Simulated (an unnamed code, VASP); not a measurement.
**Two plane-wave programs on Co**

```
CELL_PARAMETERS angstrom
2.47200 0.00000 0.00000
-1.23600 2.14081 0.00000
0.00000 0.00000 4.02114
ATOMIC_POSITIONS crystal
Co 0.33333 0.66667 0.25000
Co 0.66667 0.33333 0.75000
```

Alike in both runs: task relaxation of cell and atoms; functional PBE; k mesh 18 × 18 × 10; occupations methfessel-paxton of order 1, width 0.1 eV; no spin polarisation.

|  | VASP | unnamed code |
| --- | --- | --- |
| version | VASP 6.6.1 | unnamed code |
| potentials or method | VASP PAW PBE potentials, release 64 (Co) | plane-wave PAW DFT |
| plane-wave cutoff (eV) | 600 | 420 |
| valence electrons in the cell | 18 | 34 |

```tsv
	VASP	unnamed code	unnamed code less VASP
relaxed volume (Å³/atom)	10.28	10.32	+0.038
relaxed length of the cell vector where the two differ most in proportion (Å)	3.951	3.957	+0.0055
```

VASP's potentials hold 18 valence electrons a cell and the unnamed code's 34, so a difference there can come from the potentials and not from the codes.

Cost of the runs:

- unnamed code: 11 s of wall time on 2 threads of an AMD EPYC 7R13 (Zen 3), started by `dft run input.yaml --threads 2 --pin off --max-ram 30146MiB --backend cpu --events-out ev --progress --plain --runs-dir out`.

Each run was timed once on a host shared with other jobs, which can slow it. The unnamed code's time covers its whole relaxation, of 7 steps. The unnamed code was a development build. These times show the scale of the cost.
